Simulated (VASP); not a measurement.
# AcP (Pm-3m) in VASP: further runs, part 2 of 2

VASP 6.6.1. Earlier steps stand in the parts before.

### Step 5. Single point, PBE

This run uses another cell than the first one, of 26.77 Å³/atom.

Contents of INCAR:

```
  ALGO = Normal
  EDIFF = 1E-6
  ENCUT = 500
  GGA = PE
  GGA_COMPAT = F
  ISIF = 2
  ISMEAR = -5
  LASPH = T
  LCHARG = T
  LELF = T
  LMAXMIX = 6
  LREAL = F
  LVHAR = T
  LWAVE = F
  NBANDS = 15
  NELM = 200
  PREC = Accurate
  SIGMA = 0.1
```

Contents of KPOINTS:

```
k-points
0
Gamma
  10 10 10
```

Contents of POSCAR:

```
AcP
1.0
    3.7691371160      0.0000000000      0.0000000000
    0.0000000000      3.7691371160      0.0000000000
    0.0000000000      0.0000000000      3.7691371160
Ac P
1 1
Direct
    0.0000000000      0.0000000000      0.0000000000
    0.5000000000      0.5000000000      0.5000000000
```

Potentials or basis: VASP PAW PBE potentials, release 64 (Ac, P).

Run with:

```bash
> cat potpaw_PBE.64/Ac/POTCAR potpaw_PBE.64/P/POTCAR > POTCAR
> mpirun -np 1 vasp_std > vasp.out
```

OUTCAR:

```text
EDIFF = 1E-6
   ENCUT = 500
   GGA = PE
   ISIF = 2
   ISMEAR = -5
   LASPH = T
   LREAL = F
   NELM = 200
   PREC = Accurate

 ion  position               nearest neighbor table
   1  0.000  0.000  0.000-   2 3.26   2 3.26   2 3.26   2 3.26   2 3.26   2 3.26   2 3.26   2 3.26

   2  0.500  0.500  0.500-   1 3.26   1 3.26   1 3.26   1 3.26   1 3.26   1 3.26   1 3.26   1 3.26

  LATTYP: Found a simple cubic cell.
 ALAT       =     3.7691371160

  Lattice vectors:

 A1 = (   3.7691371160,   0.0000000000,   0.0000000000)
 A2 = (   0.0000000000,   3.7691371160,   0.0000000000)
 A3 = (   0.0000000000,   0.0000000000,   3.7691371160)

Analysis of symmetry for initial positions (statically):
=====================================================================
 Subroutine PRICEL returns:
 Original cell was already a primitive cell.

 Routine SETGRP: Setting up the symmetry group for a
 simple cubic supercell.

 Subroutine GETGRP returns: Found 48 space group operations
 (whereof 48 operations were pure point group operations)
 out of a pool of 48 trial point group operations.

The static configuration has the point symmetry O_h .

Analysis of symmetry for dynamics (positions and initial velocities):
=====================================================================
 Subroutine PRICEL returns:
 Original cell was already a primitive cell.

 Routine SETGRP: Setting up the symmetry group for a
 simple cubic supercell.

 Subroutine GETGRP returns: Found 48 space group operations
 (whereof 48 operations were pure point group operations)
 out of a pool of 48 trial point group operations.

The dynamic configuration has the point symmetry O_h .

 Subroutine INISYM returns: Found 48 space group operations
 (whereof 48 operations are pure point group operations),
 and found     1 'primitive' translations

----------------------------------------------------------------------------------------

                                     Primitive cell

  volume of cell :      53.5458

  direct lattice vectors                    reciprocal lattice vectors
     3.769137116  0.000000000  0.000000000     0.265312715  0.000000000  0.000000000
     0.000000000  3.769137116  0.000000000     0.000000000  0.265312715  0.000000000
     0.000000000  0.000000000  3.769137116     0.000000000  0.000000000  0.265312715

  length of vectors
     3.769137116  3.769137116  3.769137116     0.265312715  0.265312715  0.265312715

  position of ions in fractional coordinates (direct lattice)
     0.000000000  0.000000000  0.000000000
     0.500000000  0.500000000  0.500000000

  ion indices of the primitive-cell ions
   primitive index   ion index
                 1           1
                 2           2

----------------------------------------------------------------------------------------

 KPOINTS: k-points

Automatic generation of k-mesh.
 Grid dimensions read from file:
 generate k-points for:   10   10   10

 Generating k-lattice:

  Cartesian coordinates                     Fractional coordinates (reciprocal lattice)
     0.026531271  0.000000000  0.000000000     0.100000000  0.000000000  0.000000000
     0.000000000  0.026531271  0.000000000     0.000000000  0.100000000  0.000000000
     0.000000000  0.000000000  0.026531271     0.000000000  0.000000000  0.100000000

  Length of vectors
     0.026531271  0.026531271  0.026531271

  Shift w.r.t. Gamma in fractional coordinates (k-lattice)
     0.000000000  0.000000000  0.000000000

 TETIRR: Found    492 inequivalent tetrahedra from     6000

 Subroutine IBZKPT returns following result:
 ===========================================

 Found     56 irreducible k-points:

 Following reciprocal coordinates:
            Coordinates               Weight
  0.000000  0.000000  0.000000      1.000000
  0.100000  0.000000  0.000000      6.000000
  0.200000  0.000000  0.000000      6.000000
  0.300000  0.000000  0.000000      6.000000
  0.400000  0.000000  0.000000      6.000000
  0.500000  0.000000  0.000000      3.000000
[... 16 lines left out ...]
  0.200000  0.100000  0.100000     24.000000
  0.300000  0.100000  0.100000     24.000000
 [... further k-points ...]
   k-points           NKPTS =     56   k-points in BZ     NKDIM =     56   number of bands    NBANDS=     15
   number of dos      NEDOS =    301   number of ions     NIONS =      2
   total plane-waves  NPLWV =  21952
   dimension x,y,z NGX =    28 NGY =   28 NGZ =   28
   dimension x,y,z NGXF=    56 NGYF=   56 NGZF=   56
   ions per type =               1   1
   NGX,Y,Z   is equivalent  to a cutoff of  12.35, 12.35, 12.35 a.u.
   NGXF,Y,Z  is equivalent  to a cutoff of  24.70, 24.70, 24.70 a.u.
 SYSTEM =  unknown system
   PREC   = accura    normal or accurate (medium, high low for compatibility)
   ISTART =      0    job   : 0-new  1-cont  2-samecut
   ICHARG =      2    charge: 1-file 2-atom 10-const
   ISPIN  =      1    spin polarized calculation?
   LNONCOLLINEAR =      F non collinear calculations
   LSORBIT =      F    spin-orbit coupling
   LASPH  =      T    aspherical Exc in radial PAW
   ENCUT  =  500.0 eV  36.75 Ry    6.06 a.u.   6.87  6.87  6.87*2*pi/ulx,y,z
   NELM   =    200;   NELMIN=  2; NELMDL= -5     # of ELM steps
   EDIFF  = 0.1E-05   stopping-criterion for ELM
   LREAL  =      F    real-space projection
   EDIFFG = 0.1E-04   stopping-criterion for IOM
   NSW    =      0    number of steps for IOM
   IBRION =     -1    ionic relax: 0-MD 1-quasi-New 2-CG
   NFREE  =      0    steps in history (QN), initial steepest desc. (CG)
   ISIF   =      2    stress and relaxation
   ISYM   =      2    0-nonsym 1-usesym 2-fastsym
   POTIM  = 0.5000    time-step for ionic-motion
   TEBEG  =    0.0;   TEEND  =   0.0 temperature during run
   PSTRESS=    0.0 pullay stress
   NELECT =      16.0000    total number of electrons
   NUPDOWN=      -1.0000    fix difference up-down
   EMIN   =  10.00;   EMAX   =-10.00  energy-range for DOS
   EFERMI =   0.00;   METHOD = LEGACY
   ISMEAR =    -5;   SIGMA  =   0.10  broadening in eV -4-tet -1-fermi 0-gaus
   EFERMI_NEDOS =   21; number of points for ismear=-14 and -15
   IALGO  =     38    algorithm
   IMIX   =      4    mixing-type and parameters
     AMIX     =   0.40;   BMIX     =  1.00
     AMIX_MAG =   1.60;   BMIX_MAG =  1.00
  volume/ion in A,a.u.               =      26.77       180.67
  Fermi-wavevector in a.u.,A,eV,Ry     =   1.094476  2.068260 16.298114  1.197878
  Thomas-Fermi vector in A             =   2.230781
   LORBIT       =      0    0 simple, 1 ext, 2 COOP (PROOUT), +10 PAW based schemes
   GGA     = PE    functional components
   LHFCALC =     F    Hartree Fock is set to
   AEXX    =    0.0000 exact exchange contribution
   IVDW    =     0    specifies the selected vdW correction
   LEPSILON=     F    determine dielectric tensor
   LRPA    =     F    only Hartree local field effects (RPA)
 non-spin polarized calculation
 Fermi weights with tetrahedron method with Bloechl corrections
  energy-cutoff  :      500.00
  volume of cell :       53.55
 maximum number of plane-waves:      1379
 NGX is ok and might be reduce to    28
   NGX = 13   NGY = 13   NGZ = 13

 number of electron      15.9999999 magnetization

 Free energy of the ion-electron system (eV)
  ---------------------------------------------------
  ext. energy  EPLUGINS =         0.00000000
  ---------------------------------------------------
  free energy    TOTEN  =       -11.66765355 eV

  energy without entropy =      -11.66765355  energy(sigma->0) =      -11.66765355

 E-fermi :   7.2399     XC(G=0): -10.3342

 val. band max:        7.3073557883   @ k =   0.1000   0.0000   0.0000
 cond. band min:       7.2298629196   @ k =   0.1000   0.1000   0.0000
 fundamental gap:     -0.0774928687
 Fermi energy:         7.2399355528

 k-point     1 :       0.0000    0.0000    0.0000
  band No.  band energies     occupation
      1     -27.8765      2.00000
      2      -7.2077      2.00000
      3      -7.2077      2.00000
      4      -7.2077      2.00000
      5      -2.7869      2.00000
      6       6.6347      2.00000
      7       6.6347      2.00000
      8       7.4107      0.24129
      9       7.4107     -0.01018
     10       7.4107      0.00000
     11      10.4758      0.00000
     12      12.2304      0.00000
     13      12.2304      0.00000
     14      12.2304      0.00000
[... 401 lines left out ...]
      2      -8.1282      2.00000
      3      -7.2569      2.00000
      4      -7.2175      2.00000
      5      -1.5784      2.00000
      6       4.3307      2.00000
      7       6.1409      2.00000
      8       6.7338      2.00000
      9       7.8482     -0.01524
     10       9.8027      0.00000
     11      10.7235      0.00000
     12      11.1386      0.00000
     13      12.0449      0.00000
     14      12.3501      0.00000
     15      13.0525      0.00000

 [... further k-points ...]
[... 5 lines left out ...]
  --------------------------------------------------------------------------------------
  -------------------------------------------------------------------------------------
  Total       -0.0119571     -0.0119571     -0.0119571     -0.0000000      0.0000000     -0.0000000
  in kB       -0.3577767     -0.3577767     -0.3577767     -0.0000000      0.0000000     -0.0000000
  external PRESSURE =      -0.3577767 kB  Pullay stress =       0.0000000 kB

 VOLUME and BASIS-vectors are now :
 -----------------------------------------------------------------------------
  energy-cutoff  :      500.00
  volume of cell :       53.55
      direct lattice vectors                 reciprocal lattice vectors
     3.769137116  0.000000000  0.000000000     0.265312715  0.000000000  0.000000000
     0.000000000  3.769137116  0.000000000     0.000000000  0.265312715  0.000000000
     0.000000000  0.000000000  3.769137116     0.000000000  0.000000000  0.265312715

 POSITION                                       TOTAL-FORCE (eV/Angst)
 -----------------------------------------------------------------------------------
      0.00000      0.00000      0.00000         0.000000      0.000000      0.000000
      1.88457      1.88457      1.88457         0.000000      0.000000      0.000000
 -----------------------------------------------------------------------------------
    total drift:                               -0.000000      0.000000      0.000000

  FREE ENERGIE OF THE ION-ELECTRON SYSTEM (eV)
  ---------------------------------------------------
  free  energy   TOTEN  =       -11.6676535480 eV

  energy  without entropy=      -11.6676535480  energy(sigma->0) =      -11.66765355
```

OSZICAR:

```text
N       E                     dE             d eps       ncg     rms          rms(c)
DAV:   1     0.112133706678E+03    0.11213E+03   -0.60946E+03  1680   0.941E+02
DAV:   2    -0.226740610261E+01   -0.11440E+03   -0.10856E+03  1816   0.222E+02
DAV:   3    -0.116046209374E+02   -0.93372E+01   -0.89266E+01  2581   0.663E+01
DAV:   4    -0.122004739895E+02   -0.59585E+00   -0.59381E+00  2939   0.162E+01
DAV:   5    -0.122091555967E+02   -0.86816E-02   -0.86797E-02  2567   0.150E+00    0.135E+01
DAV:   6    -0.116749725585E+02    0.53418E+00   -0.12674E+00  2260   0.488E+00    0.928E+00
DAV:   7    -0.116724408036E+02    0.25318E-02   -0.40019E-01  2900   0.346E+00    0.363E+00
DAV:   8    -0.116682026732E+02    0.42381E-02   -0.46801E-02  2281   0.108E+00    0.363E-01
DAV:   9    -0.116675523772E+02    0.65030E-03   -0.53695E-03  2437   0.431E-01    0.160E-01
DAV:  10    -0.116676811158E+02   -0.12874E-03   -0.68507E-04  2672   0.161E-01    0.827E-02
DAV:  11    -0.116676528382E+02    0.28278E-04   -0.16989E-04  2588   0.601E-02    0.154E-02
DAV:  12    -0.116676535480E+02   -0.70987E-06   -0.88678E-06  2280   0.229E-02
   1 F= -.11667654E+02 E0= -.11667654E+02  d E =0.000000E+00
```

stdout:

```text
POSCAR found type information on POSCAR AcP
 POSCAR found :  2 types and       2 ions
 scaLAPACK will be used
 LDA part: xc-table for (Slater+PW92), standard interpolation
 POSCAR, INCAR and KPOINTS ok, starting setup
 FFT: planning ... GRIDC
 FFT: planning ... GRID_SOFT
 FFT: planning ... GRID
 WAVECAR not read
 entering main loop
 -----------------------------------------------------------------------------
|                                                                             |
|           W    W    AA    RRRRR   N    N  II  N    N   GGGG   !!!           |
|           W    W   A  A   R    R  NN   N  II  NN   N  G    G  !!!           |
|           W    W  A    A  R    R  N N  N  II  N N  N  G       !!!           |
|           W WW W  AAAAAA  RRRRR   N  N N  II  N  N N  G  GGG   !            |
|           WW  WW  A    A  R   R   N   NN  II  N   NN  G    G                |
|           W    W  A    A  R    R  N    N  II  N    N   GGGG   !!!           |
|                                                                             |
|     Tetrahedron method does not include variations of the Fermi             |
|     occupations, so forces and stress will be inaccurate. We suggest        |
|     using a different smearing scheme ISMEAR = 1 or 2 for metals in         |
|     relaxations.                                                            |
|                                                                             |
 -----------------------------------------------------------------------------
```

Run time: 56 s. Hardware: 1 thread of Intel Xeon 8259CL, shared host; peak memory 0.2 GiB.

Results:

- Free energy: -11.6677 eV
- Pressure: 0.0 GPa
- Band gap on the k mesh: zero (bands 8 and 9 overlap by 0.37 eV)

Caveat: spin-orbit coupling is left out, which moves the levels of the heavy elements; tetrahedron occupations give inexact forces and stress in metals.

### Step 6. Single point, PBEsol

This run uses another cell than the first one, of 26.77 Å³/atom.

Contents of INCAR:

```
PREC     = Accurate       # precision mode
ENCUT    = 500            # plane-wave cutoff, eV
EDIFF    = 1E-6           # SCF threshold, eV
ISMEAR   = 0              # smearing method
SIGMA    = 0.05           # smearing width, eV
LREAL    = False          # projectors in reciprocal space
LASPH    = True           # aspherical terms in the spheres
NELM     = 200            # most SCF steps
ALGO     = Normal         # electronic algorithm
ISIF     = 2              # what is computed and relaxed
LWAVE    = False          # write WAVECAR
LCHARG   = True           # write CHGCAR
GGA      = PS             # functional
LELF     = True           # ELF
LVHAR    = True         
NBANDS   = 15             # bands
GGA_COMPAT= False        
LMAXMIX  = 6              # l up to which the mixer works
```

Contents of KPOINTS:

```
regular mesh
0
Gamma
  10 10 10
```

POSCAR is that of step 5.

Potentials or basis: VASP PAW PBE potentials, release 64 (Ac, P).

Run with:

```bash
> cat potpaw_PBE.64/Ac/POTCAR potpaw_PBE.64/P/POTCAR > POTCAR
> mpirun -np 1 vasp_std > vasp.out
```

Run time: 55 s. Hardware: 1 thread of Intel Xeon 8259CL, shared host; peak memory 0.2 GiB.

Results (log left out):

```
Free energy            : -12.5366 eV
Pressure               : -2.9 GPa
Band gap on the k mesh : zero (bands 8 and 9 overlap by 0.38 eV)
```

Levels at points of the mesh, in eV from the Fermi level:
| k point | band 5 | band 6 | band 7 | band 8 | band 9 | band 10 | band 11 | band 12 |
| --- | --- | --- | --- | --- | --- | --- | --- | --- |
| (0.00, 0.00, 0.00) | -10.03 | -0.68 | -0.68 | 0.18 | 0.18 | 0.18 | 3.13 | 5.02 |
| (0.50, 0.00, 0.00) | -8.20 | -4.28 | -0.88 | -0.88 | 0.44 | 2.71 | 4.50 | 4.78 |
| (0.50, 0.50, 0.00) | -9.04 | -1.56 | -1.56 | -0.18 | 0.22 | 2.69 | 2.69 | 2.74 |
| (0.50, 0.50, 0.50) | -8.16 | -3.76 | -3.76 | -3.76 | 4.96 | 4.96 | 4.96 | 6.29 |

Caveat: the PAW data sets were made with another functional, which shifts forces and pressure a little; spin-orbit coupling is left out, which moves the levels of the heavy elements.

### Step 7. Overview

```csv
level,cell,smearing,gap on the mesh (eV),pressure (GPa)
PBE,"a = 3.744 Å, 2 atoms",gaussian 0.05 eV,none,1.4
PBE,"a = 3.765 Å, 2 atoms",gaussian 0.05 eV,none,0.2
PBE,"a = 3.769 Å, 2 atoms",gaussian 0.05 eV,none,0.0
PBE,"a = 3.769 Å, 2 atoms",tetrahedron,none,0.0
PBEsol,"a = 3.769 Å, 2 atoms",gaussian 0.05 eV,none,-2.9
```

Alike in all rows: task single point; potentials or basis VASP PAW PBE potentials, release 64 (Ac, P); no spin polarisation; k mesh 10 × 10 × 10; cutoff (eV) 500.

Caveats: spin-orbit coupling is left out, which moves the levels of the heavy elements; tetrahedron occupations give inexact forces and stress in metals (at least some runs); the PAW data sets were made with another functional, which shifts forces and pressure a little (at least some runs).

Total energies depend on the potentials used, so only differences within one code and one set of settings carry meaning.

The gap in the log of VASP goes by the Fermi energy; the results here count the filled bands.